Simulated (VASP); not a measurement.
# ZrO2 (Fm-3m) in VASP: notebook, part 2 of 2

VASP 6.6.1. The steps go on from the part before.

## 4. Single point, PBE

INCAR

```
SYSTEM = ZrO2
PREC     = Accurate       ! precision mode
ENCUT    = 600            ! plane-wave cutoff, eV
EDIFF    = 1E-6           ! SCF threshold, eV
ISMEAR   = 0              ! smearing method
SIGMA    = 0.027000000000000003 ! smearing width, eV
LREAL    = .False.        ! projectors in reciprocal space
LASPH    = .True.         ! aspherical terms in the spheres
NELM     = 120            ! most SCF steps
ALGO     = Normal         ! electronic algorithm
ISIF     = 2              ! what is computed and relaxed
LWAVE    = .False.        ! write WAVECAR
LCHARG   = .False.        ! write CHGCAR
GGA      = PE             ! functional
NBANDS   = 19             ! bands
GGA_COMPAT= .False.
```

KPOINTS

```
regular mesh
0
Gamma
  9 9 9
  0 0 0
```

POSCAR

```
ZrO2
1.0
    0.0000000000      2.5450727058      2.5450727058
    2.5450727058      0.0000000000      2.5450727058
    2.5450727058      2.5450727058      0.0000000000
Zr O
1 2
Direct
    0.0000000000      0.0000000000      0.0000000000
    0.7500000000      0.7500000000      0.7500000000
    0.2500000000      0.2500000000      0.2500000000
```

Potentials or basis: VASP PAW PBE potentials, release 64 (Zr_sv, O).

The run is started by

```bash
$ cat potpaw_PBE.64/Zr_sv/POTCAR potpaw_PBE.64/O/POTCAR > POTCAR
$ mpirun -np 1 vasp_std > vasp.out
```

OUTCAR:

```text
SYSTEM = ZrO2
   PREC = Accurate
   ENCUT = 600
   EDIFF = 1E-6
   ISMEAR = 0
   LREAL = .False.
   LASPH = .True.
   NELM = 120
   ISIF = 2
   GGA = PE

 ion  position               nearest neighbor table
   1  0.000  0.000  0.000-   2 2.20   2 2.20   2 2.20   2 2.20   3 2.20   3 2.20   3 2.20   3 2.20

   2  0.750  0.750  0.750-   1 2.20   1 2.20   1 2.20   1 2.20
   3  0.250  0.250  0.250-   1 2.20   1 2.20   1 2.20   1 2.20

  LATTYP: Found a face centered cubic cell.
 ALAT       =     5.0901454116

  Lattice vectors:

 A1 = (   0.0000000000,   2.5450727058,   2.5450727058)
 A2 = (   2.5450727058,   0.0000000000,   2.5450727058)
 A3 = (   2.5450727058,   2.5450727058,   0.0000000000)

Analysis of symmetry for initial positions (statically):
=====================================================================
 Subroutine PRICEL returns:
 Original cell was already a primitive cell.

 Routine SETGRP: Setting up the symmetry group for a
 face centered cubic supercell.

 Subroutine GETGRP returns: Found 48 space group operations
 (whereof 48 operations were pure point group operations)
 out of a pool of 48 trial point group operations.

The static configuration has the point symmetry O_h .
[... 163 lines left out ...]

 E-fermi :   7.2918     XC(G=0): -11.7820

 val. band max:        7.1703462653   @ k =  -0.4444   0.4444   0.0000
 cond. band min:      10.5744280458   @ k =   0.0000   0.0000   0.0000
 fundamental gap:      3.4040817805
 Fermi energy:         7.2917891983

 k-point     1 :       0.0000    0.0000    0.0000
  band No.  band energies     occupation
      1     -40.8675      2.00000
      2     -18.6878      2.00000
      3     -18.6878      2.00000
      4     -18.6878      2.00000
      5     -10.9747      2.00000
      6      -8.4183      2.00000
[... 505 lines left out ...]
      6      -8.9299      2.00000
[... 11 lines left out ...]
     18      19.4081      0.00000
     19      22.1641      0.00000

 [... further k-points ...]

------------------------ aborting loop because EDIFF is reached ----------------------------------------

  FORCE on cell =-STRESS in cart. coord.  units (eV):
  Direction    XX          YY          ZZ          XY          YZ          ZX
  --------------------------------------------------------------------------------------
  -------------------------------------------------------------------------------------
  Total        0.7762534      0.7762534      0.7762534     -0.0000000      0.0000000      0.0000000
  in kB       37.7210294     37.7210294     37.7210294     -0.0000000      0.0000000      0.0000000
  external PRESSURE =      37.7210294 kB  Pullay stress =       0.0000000 kB

 VOLUME and BASIS-vectors are now :
 -----------------------------------------------------------------------------
  energy-cutoff  :      600.00
  volume of cell :       32.97
      direct lattice vectors                 reciprocal lattice vectors
     0.000000000  2.545072706  2.545072706    -0.196458042  0.196458042  0.196458042
     2.545072706  0.000000000  2.545072706     0.196458042 -0.196458042  0.196458042
     2.545072706  2.545072706  0.000000000     0.196458042  0.196458042 -0.196458042

 POSITION                                       TOTAL-FORCE (eV/Angst)
 -----------------------------------------------------------------------------------
      0.00000      0.00000      0.00000         0.000000      0.000000      0.000000
      3.81761      3.81761      3.81761        -0.000000     -0.000000      0.000000
      1.27254      1.27254      1.27254         0.000000      0.000000     -0.000000
 -----------------------------------------------------------------------------------
    total drift:                                0.000000     -0.000000      0.000000

  FREE ENERGIE OF THE ION-ELECTRON SYSTEM (eV)
  ---------------------------------------------------
  free  energy   TOTEN  =       -28.5659386408 eV

  energy  without entropy=      -28.5659386408  energy(sigma->0) =      -28.56593864
```

stdout:

```text
POSCAR found type information on POSCAR ZrO
 POSCAR found :  2 types and       3 ions
 scaLAPACK will be used
 LDA part: xc-table for (Slater+PW92), standard interpolation
 POSCAR, INCAR and KPOINTS ok, starting setup
 FFT: planning ... GRIDC
 FFT: planning ... GRID_SOFT
 FFT: planning ... GRID
 WAVECAR not read
 entering main loop
```

It took 30 s on 1 thread of Intel Xeon 8259CL, shared host; peak memory 0.18 GiB.

What came out:

```yaml
Free_energy: -28.5659 eV
Pressure: 3.8 GPa
Band_gap_on_the_k_mesh: 3.40 eV (least direct gap 3.88 eV)
```

Caveat: the cell stands under pressure; an odd mesh through Γ misses points on the zone boundary, where band edges can lie.

## 5. The runs side by side

```tsv
smearing	gap on the mesh (eV)	pressure (GPa)
gaussian 0.025 eV	3.40	3.8
gaussian 0.026 eV	3.40	3.8
gaussian 0.027 eV	3.40	3.8
```

Alike in all rows: task single point; level PBE; potentials or basis VASP PAW PBE potentials, release 64 (Zr_sv, O); no spin polarisation; cell as given; k mesh 9 × 9 × 9; cutoff (eV) 600.

Caveats: the cell stands under pressure; an odd mesh through Γ misses points on the zone boundary, where band edges can lie.

Absolute energies hang on the potentials; compare differences alone.
